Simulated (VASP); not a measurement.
# Rb (Im-3m) in VASP: single point with PBE

Aim: the single point of Rb with PBE.

Everything below comes from runs of VASP 6.6.1. Logs are shortened: lines on timing, memory, paths and dates and some standing lists are left out, and cuts for length are marked.

### 1 The cell of the first run

Symmetry: Im-3m, No. 229, cubic system. The conventional cell has a = 5.605 Å, b = 5.605 Å, c = 5.605 Å, α = 90.00°, β = 90.00°, γ = 90.00°.

### 2 Single point, PBE

INCAR reads:

```
SYSTEM = Rb
PREC     = Accurate       ! precision mode
ENCUT    = 500            ! plane-wave cutoff, eV
EDIFF    = 1E-6           ! SCF threshold, eV
ISMEAR   = -1             ! smearing method
SIGMA    = 0.1            ! smearing width, eV
LREAL    = .FALSE.        ! projectors in reciprocal space
LASPH    = .TRUE.         ! aspherical terms in the spheres
NELM     = 120            ! most SCF steps
ALGO     = Normal         ! electronic algorithm
ISIF     = 2              ! what is computed and relaxed
LWAVE    = .FALSE.        ! write WAVECAR
LCHARG   = .TRUE.         ! write CHGCAR
GGA      = PE             ! functional
LELF     = .TRUE.         ! ELF
LVHAR    = .TRUE.       
NBANDS   = 10             ! bands
GGA_COMPAT= .FALSE.
```

KPOINTS reads:

```
regular mesh
0
G
  6 6 6
  0 0 0
```

POSCAR reads:

```
Rb
1.0
   -2.8025000000      2.8025000000      2.8025000000
    2.8025000000     -2.8025000000      2.8025000000
    2.8025000000      2.8025000000     -2.8025000000
Rb
1
Direct
    0.0000000000      0.0000000000      0.0000000000
```

Potentials or basis: VASP PAW PBE potentials, release 64 (Rb_sv).

Command:

```console
cat potpaw_PBE.64/Rb_sv/POTCAR > POTCAR
mpirun -np 1 vasp_std > vasp.out
```

OUTCAR:

```text
SYSTEM = Rb
   PREC = Accurate
   ENCUT = 500
   EDIFF = 1E-6
   ISMEAR = -1
   LREAL = .FALSE.
   LASPH = .TRUE.
   NELM = 120
   ISIF = 2
   GGA = PE

 ion  position               nearest neighbor table
   1  0.000  0.000  0.000-

  LATTYP: Found a body centered cubic cell.
 ALAT       =     5.6050000000

  Lattice vectors:

 A1 = (  -2.8025000000,   2.8025000000,   2.8025000000)
 A2 = (   2.8025000000,  -2.8025000000,   2.8025000000)
 A3 = (   2.8025000000,   2.8025000000,  -2.8025000000)

Analysis of symmetry for initial positions (statically):
=====================================================================
 Subroutine PRICEL returns:
 Original cell was already a primitive cell.

 Routine SETGRP: Setting up the symmetry group for a
 body centered cubic supercell.

 Subroutine GETGRP returns: Found 48 space group operations
 (whereof 48 operations were pure point group operations)
 out of a pool of 48 trial point group operations.

The static configuration has the point symmetry O_h .

Analysis of symmetry for dynamics (positions and initial velocities):
=====================================================================
 Subroutine PRICEL returns:
 Original cell was already a primitive cell.

 Routine SETGRP: Setting up the symmetry group for a
 body centered cubic supercell.

 Subroutine GETGRP returns: Found 48 space group operations
 (whereof 48 operations were pure point group operations)
 out of a pool of 48 trial point group operations.

The dynamic configuration has the point symmetry O_h .

 Subroutine INISYM returns: Found 48 space group operations
 (whereof 48 operations are pure point group operations),
 and found     1 'primitive' translations

----------------------------------------------------------------------------------------

                                     Primitive cell

  volume of cell :      88.0434

  direct lattice vectors                    reciprocal lattice vectors
    -2.802500000  2.802500000  2.802500000     0.000000000  0.178412132  0.178412132
     2.802500000 -2.802500000  2.802500000     0.178412132  0.000000000  0.178412132
     2.802500000  2.802500000 -2.802500000     0.178412132  0.178412132  0.000000000

  length of vectors
     4.854072388  4.854072388  4.854072388     0.252312857  0.252312857  0.252312857

  position of ions in fractional coordinates (direct lattice)
     0.000000000  0.000000000  0.000000000

  ion indices of the primitive-cell ions
   primitive index   ion index
                 1           1

----------------------------------------------------------------------------------------

 KPOINTS: regular mesh

Automatic generation of k-mesh.
 Grid dimensions read from file:
 generate k-points for:    6    6    6

 Generating k-lattice:

  Cartesian coordinates                     Fractional coordinates (reciprocal lattice)
     0.000000000  0.029735355  0.029735355     0.166666667  0.000000000  0.000000000
     0.029735355  0.000000000  0.029735355     0.000000000  0.166666667  0.000000000
     0.029735355  0.029735355  0.000000000     0.000000000  0.000000000  0.166666667

  Length of vectors
     0.042052143  0.042052143  0.042052143

  Shift w.r.t. Gamma in fractional coordinates (k-lattice)
     0.000000000  0.000000000  0.000000000

 Subroutine IBZKPT returns following result:
 ===========================================

 Found     16 irreducible k-points:

 Following reciprocal coordinates:
            Coordinates               Weight
  0.000000  0.000000  0.000000      1.000000
  0.166667  0.000000  0.000000     12.000000
  0.333333  0.000000  0.000000     12.000000
  0.500000  0.000000  0.000000      6.000000
  0.166667  0.166667  0.000000     24.000000
  0.333333  0.166667 -0.000000     48.000000
[... 8 lines left out ...]
  0.500000  0.500000  0.333333     12.000000
  0.500000  0.500000  0.500000      1.000000
   k-points           NKPTS =     16   k-points in BZ     NKDIM =     16   number of bands    NBANDS=     10
   number of dos      NEDOS =    301   number of ions     NIONS =      1
   total plane-waves  NPLWV =  46656
   dimension x,y,z NGX =    36 NGY =   36 NGZ =   36
   dimension x,y,z NGXF=    72 NGYF=   72 NGZF=   72
   ions per type =               1
   NGX,Y,Z   is equivalent  to a cutoff of  12.33, 12.33, 12.33 a.u.
   NGXF,Y,Z  is equivalent  to a cutoff of  24.66, 24.66, 24.66 a.u.
 SYSTEM =  Rb
   PREC   = accura    normal or accurate (medium, high low for compatibility)
   ISTART =      0    job   : 0-new  1-cont  2-samecut
   ICHARG =      2    charge: 1-file 2-atom 10-const
   ISPIN  =      1    spin polarized calculation?
   LNONCOLLINEAR =      F non collinear calculations
   LSORBIT =      F    spin-orbit coupling
   LASPH  =      T    aspherical Exc in radial PAW
   ENCUT  =  500.0 eV  36.75 Ry    6.06 a.u.   8.85  8.85  8.85*2*pi/ulx,y,z
   NELM   =    120;   NELMIN=  2; NELMDL= -5     # of ELM steps
   EDIFF  = 0.1E-05   stopping-criterion for ELM
   LREAL  =      F    real-space projection
   EDIFFG = 0.1E-04   stopping-criterion for IOM
   NSW    =      0    number of steps for IOM
   IBRION =     -1    ionic relax: 0-MD 1-quasi-New 2-CG
   NFREE  =      0    steps in history (QN), initial steepest desc. (CG)
   ISIF   =      2    stress and relaxation
   ISYM   =      2    0-nonsym 1-usesym 2-fastsym
   POTIM  = 0.5000    time-step for ionic-motion
   TEBEG  =    0.0;   TEEND  =   0.0 temperature during run
   PSTRESS=    0.0 pullay stress
   NELECT =       9.0000    total number of electrons
   NUPDOWN=      -1.0000    fix difference up-down
   EMIN   =  10.00;   EMAX   =-10.00  energy-range for DOS
   EFERMI =   0.00;   METHOD = LEGACY
   ISMEAR =    -1;   SIGMA  =   0.10  broadening in eV -4-tet -1-fermi 0-gaus
   EFERMI_NEDOS =   21; number of points for ismear=-14 and -15
   IALGO  =     38    algorithm
   IMIX   =      4    mixing-type and parameters
     AMIX     =   0.40;   BMIX     =  1.00
     AMIX_MAG =   1.60;   BMIX_MAG =  1.00
  volume/ion in A,a.u.               =      88.04       594.15
  Fermi-wavevector in a.u.,A,eV,Ry     =   0.765462  1.446513  7.972081  0.585931
  Thomas-Fermi vector in A             =   1.865587
   LORBIT       =      0    0 simple, 1 ext, 2 COOP (PROOUT), +10 PAW based schemes
   GGA     = PE    functional components
   LHFCALC =     F    Hartree Fock is set to
   AEXX    =    0.0000 exact exchange contribution
   IVDW    =     0    specifies the selected vdW correction
   LEPSILON=     F    determine dielectric tensor
   LRPA    =     F    only Hartree local field effects (RPA)
 non-spin polarized calculation
  energy-cutoff  :      500.00
  volume of cell :       88.04
 maximum number of plane-waves:      2254
   NGX = 17   NGY = 17   NGZ = 17

 number of electron       9.0000000 magnetization

 Free energy of the ion-electron system (eV)
  ---------------------------------------------------
  ext. energy  EPLUGINS =         0.00000000
  ---------------------------------------------------
  free energy    TOTEN  =        -0.94360374 eV

  energy without entropy =       -0.90531223  energy(sigma->0) =       -0.92445798

 E-fermi :   0.0893     XC(G=0):  -5.5460

 val. band max:       -0.1150132807   @ k =   0.1667   0.1667   0.1667
 cond. band min:       0.1144640162   @ k =   0.3333   0.1667  -0.0000
 fundamental gap:      0.2294772969
 Fermi energy:         0.0892598762

 k-point     1 :       0.0000    0.0000    0.0000
  band No.  band energies     occupation
      1     -28.7973      2.00000
      2     -12.8362      2.00000
      3     -12.8362      2.00000
      4     -12.8362      2.00000
      5      -1.9285      2.00000
      6       3.7972      0.00000
      7       3.7972      0.00000
      8       3.7972      0.00000
      9       4.7541      0.00000
     10       4.7541      0.00000

 k-point     2 :       0.1667    0.0000    0.0000
  band No.  band energies     occupation
      1     -28.7960      2.00000
      2     -12.8636      2.00000
      3     -12.8452      2.00000
      4     -12.8362      2.00000
      5      -1.5955      2.00000
      6       3.2004      0.00000
      7       3.4079      0.00000
      8       4.1095      0.00000
      9       4.4870      0.00000
     10       4.6691      0.00000

 k-point     3 :       0.3333    0.0000    0.0000
  band No.  band energies     occupation
      1     -28.7936      2.00000
      2     -12.9172      2.00000
      3     -12.8630      2.00000
      4     -12.8363      2.00000
      5      -0.6872      1.99915
      6       1.9342      0.00000
      7       2.8811      0.00000
      8       4.6140      0.00000
      9       4.7795      0.00000
     10       5.0049      0.00000

 k-point     4 :       0.5000    0.0000    0.0000
  band No.  band energies     occupation
      1     -28.7924      2.00000
      2     -12.9434      2.00000
      3     -12.8719      2.00000
      4     -12.8363      2.00000
      5       0.3195      0.18185
      6       0.8916      0.00065
      7       2.6787      0.00000
      8       4.4115      0.00000
      9       5.3395      0.00000
     10       5.3890      0.00000

 k-point     5 :       0.1667    0.1667    0.0000
  band No.  band energies     occupation
      1     -28.7942      2.00000
      2     -12.9000      2.00000
      3     -12.8564      2.00000
      4     -12.8425      2.00000
      5      -0.9700      1.99995
      6       2.4573      0.00000
      7       2.7967      0.00000
      8       4.3567      0.00000
      9       4.5610      0.00000
     10       5.1322      0.00000

 k-point     6 :       0.3333    0.1667   -0.0000
  band No.  band energies     occupation
      1     -28.7924      2.00000
      2     -12.9298      2.00000
      3     -12.8774      2.00000
      4     -12.8447      2.00000
      5       0.1145      0.87464
      6       1.4138      0.00000
      7       2.3607      0.00000
      8       4.2242      0.00000
      9       4.9269      0.00000
     10       5.4292      0.00000
[... 79 lines left out ...]
 k-point    13 :      -0.3333    0.5000    0.1667
  band No.  band energies     occupation
      1     -28.7909      2.00000
      2     -12.9225      2.00000
      3     -12.8985      2.00000
      4     -12.8637      2.00000
      5       0.5995      0.01210
      6       1.5132      0.00000
      7       2.1676      0.00000
      8       3.8432      0.00000
      9       4.2697      0.00000
     10       5.4255      0.00000

 k-point    14 :      -0.3333    0.3333    0.3333
  band No.  band energies     occupation
      1     -28.7905      2.00000
      2     -12.9068      2.00000
      3     -12.8928      2.00000
      4     -12.8928      2.00000
      5       0.3583      0.12712
      6       1.8148      0.00000
      7       3.1902      0.00000
      8       3.1902      0.00000
      9       3.5858      0.00000
     10       5.3049      0.00000

 k-point    15 :       0.5000    0.5000    0.3333
  band No.  band energies     occupation
      1     -28.7894      2.00000
      2     -12.9205      2.00000
      3     -12.9026      2.00000
      4     -12.8940      2.00000
      5       1.1643      0.00004
      6       1.2884      0.00001
      7       2.7172      0.00000
      8       3.2282      0.00000
      9       3.9223      0.00000
     10       5.7879      0.00000

 k-point    16 :       0.5000    0.5000    0.5000
  band No.  band energies     occupation
      1     -28.7885      2.00000
      2     -12.9128      2.00000
      3     -12.9128      2.00000
      4     -12.9128      2.00000
      5       1.3235      0.00001
      6       1.3235      0.00001
      7       3.4248      0.00000
      8       3.4248      0.00000
      9       3.4248      0.00000
     10       5.0608      0.00000

------------------------ aborting loop because EDIFF is reached ----------------------------------------

  FORCE on cell =-STRESS in cart. coord.  units (eV):
  Direction    XX          YY          ZZ          XY          YZ          ZX
  --------------------------------------------------------------------------------------
  -------------------------------------------------------------------------------------
  Total        0.0664063      0.0664063      0.0664063     -0.0000000      0.0000000     -0.0000000
  in kB        1.2084342      1.2084342      1.2084342     -0.0000000      0.0000000     -0.0000000
  external PRESSURE =       1.2084342 kB  Pullay stress =       0.0000000 kB

 VOLUME and BASIS-vectors are now :
 -----------------------------------------------------------------------------
  energy-cutoff  :      500.00
  volume of cell :       88.04
      direct lattice vectors                 reciprocal lattice vectors
    -2.802500000  2.802500000  2.802500000     0.000000000  0.178412132  0.178412132
     2.802500000 -2.802500000  2.802500000     0.178412132  0.000000000  0.178412132
     2.802500000  2.802500000 -2.802500000     0.178412132  0.178412132  0.000000000

 POSITION                                       TOTAL-FORCE (eV/Angst)
 -----------------------------------------------------------------------------------
      0.00000      0.00000      0.00000        -0.000000     -0.000000     -0.000000
 -----------------------------------------------------------------------------------
    total drift:                               -0.000000      0.000000      0.000000

  FREE ENERGIE OF THE ION-ELECTRON SYSTEM (eV)
  ---------------------------------------------------
  free  energy   TOTEN  =        -0.9436037361 eV

  energy  without entropy=       -0.9053122308  energy(sigma->0) =       -0.92445798
```

It used 14 s of CPU time on 1 thread of Intel Xeon 8481C, on a shared host.

What came out:

```yaml
Free_energy: -0.9436 eV
Pressure: 0.1 GPa
Band_gap_on_the_k_mesh: zero (an odd number of electrons rules out a gap without spin polarisation)
```

Levels at points of the mesh, in eV from the Fermi level:
```csv
k point,band 1,band 2,band 3,band 4,band 5,band 6,band 7,band 8,band 9
"(0.00, 0.00, 0.00)",-28.89,-12.93,-12.93,-12.93,-2.02,3.71,3.71,3.71,4.66
"(0.50, 0.00, 0.00)",-28.88,-13.03,-12.96,-12.93,0.23,0.80,2.59,4.32,5.25
"(0.50, 0.50, 0.50)",-28.88,-13.00,-13.00,-13.00,1.23,1.23,3.34,3.34,3.34
```

The gap in the log of VASP goes by the Fermi energy; the results here count the filled bands.